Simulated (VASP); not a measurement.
# NaFeN in VASP: notebook, part 2 of 3

VASP 6.6.1. Earlier steps stand in the parts before.

## 3. Single point, PBE

This run uses another cell than the first one, of 12.42 Å³/atom.

INCAR reads:

```
PREC = Accurate ; ENCUT = 520
EDIFF = 1E-7 ; ISMEAR = -1
SIGMA = 0.02 ; LREAL = False
LASPH = True ; NELM = 60
ALGO = Normal ; ISIF = 2
LWAVE = False ; LCHARG = False
GGA = PE ; NBANDS = 29
```

KPOINTS reads:

```
Automatic mesh
0
Gamma
  12 12 4
```

POSCAR reads:

```
NaFeN
1.0
    2.9738495534      0.0000000000      0.0000000000
   -1.4869247767      2.5754292603      0.0000000000
    0.0000000000      0.0000000000      9.7327210720
Na Fe N
2 2 2
Direct
    0.6666666667      0.3333333333      0.7608134567
    0.3333333333      0.6666666667      0.2608134567
    0.0000000000      0.0000000000      0.5182365476
    0.0000000000      0.0000000000      0.0182365476
    0.3333333333      0.6666666667      0.5655899957
    0.6666666667      0.3333333333      0.0655899957
```

Potentials or basis: VASP PAW PBE potentials, release 64 (Na_pv, Fe, N).

Command:

```bash
cat potpaw_PBE.64/Na_pv/POTCAR potpaw_PBE.64/Fe/POTCAR potpaw_PBE.64/N/POTCAR > POTCAR
mpirun -np 1 vasp_std > vasp.out
```

OUTCAR:

```text
PREC = Accurate
   ENCUT = 520
   EDIFF = 1E-7
   ISMEAR = -1
   LREAL = False
   LASPH = True
   NELM = 60
   ISIF = 2
   GGA = PE

 ion  position               nearest neighbor table
   1  0.667  0.333  0.761-   3 2.92   3 2.92   3 2.92
   2  0.333  0.667  0.261-   4 2.92   4 2.92   4 2.92
   3  0.000  0.000  0.518-   5 1.78   5 1.78   5 1.78   1 2.92   1 2.92   1 2.92
   4  0.000  0.000  0.018-   6 1.78   6 1.78   6 1.78   2 2.92   2 2.92   2 2.92
   5  0.333  0.667  0.566-   3 1.78   3 1.78   3 1.78
   6  0.667  0.333  0.066-   4 1.78   4 1.78   4 1.78

  LATTYP: Found a hexagonal cell.
 ALAT       =     2.9738495534
 C/A-ratio  =     3.2727684764

  Lattice vectors:

 A1 = (   2.9738495534,   0.0000000000,   0.0000000000)
 A2 = (  -1.4869247767,   2.5754292603,   0.0000000000)
 A3 = (   0.0000000000,   0.0000000000,   9.7327210720)

Analysis of symmetry for initial positions (statically):
=====================================================================
 Subroutine PRICEL returns:
 Original cell was already a primitive cell.

 Routine SETGRP: Setting up the symmetry group for a
 hexagonal supercell.

 Subroutine GETGRP returns: Found 12 space group operations
 (whereof  6 operations were pure point group operations)
 out of a pool of 24 trial point group operations.

The static configuration has the point symmetry C_3v.
 The point group associated with its full space group is C_6v.

Analysis of symmetry for dynamics (positions and initial velocities):
=====================================================================
 Subroutine PRICEL returns:
 Original cell was already a primitive cell.

 Routine SETGRP: Setting up the symmetry group for a
 hexagonal supercell.

 Subroutine GETGRP returns: Found 12 space group operations
 (whereof  6 operations were pure point group operations)
 out of a pool of 24 trial point group operations.

The dynamic configuration has the point symmetry C_3v.
 The point group associated with its full space group is C_6v.

 Subroutine INISYM returns: Found 12 space group operations
 (whereof  6 operations are pure point group operations),
 and found     1 'primitive' translations

----------------------------------------------------------------------------------------

                                     Primitive cell

  volume of cell :      74.5423

  direct lattice vectors                    reciprocal lattice vectors
     2.973849553  0.000000000  0.000000000     0.336264489  0.194142393  0.000000000
    -1.486924777  2.575429260  0.000000000     0.000000000  0.388284786  0.000000000
     0.000000000  0.000000000  9.732721072     0.000000000  0.000000000  0.102746189

  length of vectors
     2.973849553  2.973849553  9.732721072     0.388284786  0.388284786  0.102746189

  position of ions in fractional coordinates (direct lattice)
     0.666666667  0.333333333  0.760813457
     0.333333333  0.666666667  0.260813457
     0.000000000  0.000000000  0.518236548
     0.000000000  0.000000000  0.018236548
     0.333333333  0.666666667  0.565589996
     0.666666667  0.333333333  0.065589996

  ion indices of the primitive-cell ions
   primitive index   ion index
                 1           1
[... 31 lines left out ...]

 Following reciprocal coordinates:
            Coordinates               Weight
  0.000000  0.000000  0.000000      1.000000
  0.083333  0.000000  0.000000      6.000000
  0.166667  0.000000  0.000000      6.000000
  0.250000  0.000000  0.000000      6.000000
  0.333333 -0.000000  0.000000      6.000000
  0.416667  0.000000  0.000000      6.000000
[... 16 lines left out ...]
  0.250000  0.000000  0.250000     12.000000
  0.333333 -0.000000  0.250000     12.000000
 [... further k-points ...]
   k-points           NKPTS =     57   k-points in BZ     NKDIM =     57   number of bands    NBANDS=     29
   number of dos      NEDOS =    301   number of ions     NIONS =      6
   total plane-waves  NPLWV =  41472
   dimension x,y,z NGX =    24 NGY =   24 NGZ =   72
   dimension x,y,z NGXF=    48 NGYF=   48 NGZF=  144
   ions per type =               2   2   2
   NGX,Y,Z   is equivalent  to a cutoff of  13.42, 13.42, 12.30 a.u.
   NGXF,Y,Z  is equivalent  to a cutoff of  26.83, 26.83, 24.60 a.u.
 SYSTEM =  unknown system
   PREC   = accura    normal or accurate (medium, high low for compatibility)
   ISTART =      0    job   : 0-new  1-cont  2-samecut
   ICHARG =      2    charge: 1-file 2-atom 10-const
   ISPIN  =      1    spin polarized calculation?
   LNONCOLLINEAR =      F non collinear calculations
   LSORBIT =      F    spin-orbit coupling
   LASPH  =      T    aspherical Exc in radial PAW
   ENCUT  =  520.0 eV  38.22 Ry    6.18 a.u.   5.53  5.53 18.10*2*pi/ulx,y,z
   NELM   =     60;   NELMIN=  2; NELMDL= -5     # of ELM steps
   EDIFF  = 0.1E-06   stopping-criterion for ELM
   LREAL  =      F    real-space projection
   EDIFFG = 0.1E-05   stopping-criterion for IOM
   NSW    =      0    number of steps for IOM
   IBRION =     -1    ionic relax: 0-MD 1-quasi-New 2-CG
   NFREE  =      0    steps in history (QN), initial steepest desc. (CG)
   ISIF   =      2    stress and relaxation
   ISYM   =      2    0-nonsym 1-usesym 2-fastsym
   POTIM  = 0.5000    time-step for ionic-motion
   TEBEG  =    0.0;   TEEND  =   0.0 temperature during run
   PSTRESS=    0.0 pullay stress
   NELECT =      40.0000    total number of electrons
   NUPDOWN=      -1.0000    fix difference up-down
   EMIN   =  10.00;   EMAX   =-10.00  energy-range for DOS
   EFERMI =   0.00;   METHOD = LEGACY
   ISMEAR =    -1;   SIGMA  =   0.02  broadening in eV -4-tet -1-fermi 0-gaus
   EFERMI_NEDOS =   21; number of points for ismear=-14 and -15
   IALGO  =     38    algorithm
   IMIX   =      4    mixing-type and parameters
     AMIX     =   0.40;   BMIX     =  1.00
     AMIX_MAG =   1.60;   BMIX_MAG =  1.00
  volume/ion in A,a.u.               =      12.42        83.84
  Fermi-wavevector in a.u.,A,eV,Ry     =   1.330334  2.513966 24.079417  1.769787
  Thomas-Fermi vector in A             =   2.459428
   LORBIT       =      0    0 simple, 1 ext, 2 COOP (PROOUT), +10 PAW based schemes
   GGA     = PE    functional components
   LHFCALC =     F    Hartree Fock is set to
   AEXX    =    0.0000 exact exchange contribution
   IVDW    =     0    specifies the selected vdW correction
   LEPSILON=     F    determine dielectric tensor
   LRPA    =     F    only Hartree local field effects (RPA)
 non-spin polarized calculation
  energy-cutoff  :      520.00
  volume of cell :       74.54
 maximum number of plane-waves:      2046
 NGX is ok and might be reduce to    24
   NGX = 11   NGY = 11   NGZ = 37

 number of electron      40.0000025 magnetization

 Free energy of the ion-electron system (eV)
  ---------------------------------------------------
  ext. energy  EPLUGINS =         0.00000000
  ---------------------------------------------------
  free energy    TOTEN  =       -36.23653636 eV

  energy without entropy =      -36.23653254  energy(sigma->0) =      -36.23653445

 E-fermi :   4.3077     XC(G=0): -10.5587

 val. band max:        4.1513289114   @ k =   0.1667   0.1667   0.0000
 cond. band min:       4.4798618634   @ k =   0.3333   0.3333   0.5000
 fundamental gap:      0.3285329520
 Fermi energy:         4.3077255341

 k-point     1 :       0.0000    0.0000    0.0000
  band No.  band energies     occupation
      1     -20.0491      2.00000
      2     -20.0398      2.00000
      3     -20.0007      2.00000
      4     -20.0007      2.00000
      5     -20.0006      2.00000
      6     -20.0006      2.00000
[... 757 lines left out ...]
     28      11.0669      0.00000
     29      12.0191      0.00000

 [... further k-points ...]

------------------------ aborting loop because EDIFF is reached ----------------------------------------

  FORCE on cell =-STRESS in cart. coord.  units (eV):
  Direction    XX          YY          ZZ          XY          YZ          ZX
  --------------------------------------------------------------------------------------
  -------------------------------------------------------------------------------------
  Total        2.7394233      2.7394233      1.3682035      0.0000000      0.0000000      0.0000000
  in kB       58.8798689     58.8798689     29.4075180      0.0000000      0.0000000      0.0000000
  external PRESSURE =      49.0557519 kB  Pullay stress =       0.0000000 kB

 VOLUME and BASIS-vectors are now :
 -----------------------------------------------------------------------------
  energy-cutoff  :      520.00
  volume of cell :       74.54
      direct lattice vectors                 reciprocal lattice vectors
     2.973849553  0.000000000  0.000000000     0.336264489  0.194142393  0.000000000
    -1.486924777  2.575429260  0.000000000     0.000000000  0.388284786  0.000000000
     0.000000000  0.000000000  9.732721072     0.000000000  0.000000000  0.102746189

 POSITION                                       TOTAL-FORCE (eV/Angst)
 -----------------------------------------------------------------------------------
      1.48692      0.85848      7.40479         0.000000      0.000000      0.094660
     -0.00000      1.71695      2.53842         0.000000      0.000000      0.094660
      0.00000      0.00000      5.04385        -0.000000      0.000000     -0.291421
      0.00000      0.00000      0.17749         0.000000      0.000000     -0.291421
     -0.00000      1.71695      5.50473         0.000000      0.000000      0.196762
      1.48692      0.85848      0.63837        -0.000000     -0.000000      0.196762
 -----------------------------------------------------------------------------------
    total drift:                                0.000000      0.000000     -0.000785

  FREE ENERGIE OF THE ION-ELECTRON SYSTEM (eV)
  ---------------------------------------------------
  free  energy   TOTEN  =       -36.2365363575 eV

  energy  without entropy=      -36.2365325436  energy(sigma->0) =      -36.23653445
```

It took 63 s on 1 thread of AMD EPYC 9R45 (Zen 5), shared host; peak memory 0.22 GiB.

Results:

* Free energy: -36.2365 eV
* Pressure: 4.9 GPa
* Largest force: 0.291 eV/Å
* Band gap on the k mesh: 0.33 eV (least direct gap 0.67 eV)

Forces on the atoms (eV/Å):
```
Na   0.000  0.000  0.095
Na   0.000  0.000  0.095
Fe   0.000  0.000 -0.291
Fe   0.000  0.000 -0.291
N    0.000  0.000  0.197
N    0.000  0.000  0.197
```

Stress tensor (GPa, compression positive):
```
5.89 0.00 0.00
0.00 5.89 0.00
0.00 0.00 2.94
```

Caveat: the cell stands under pressure.

[end of part 2 of 3]
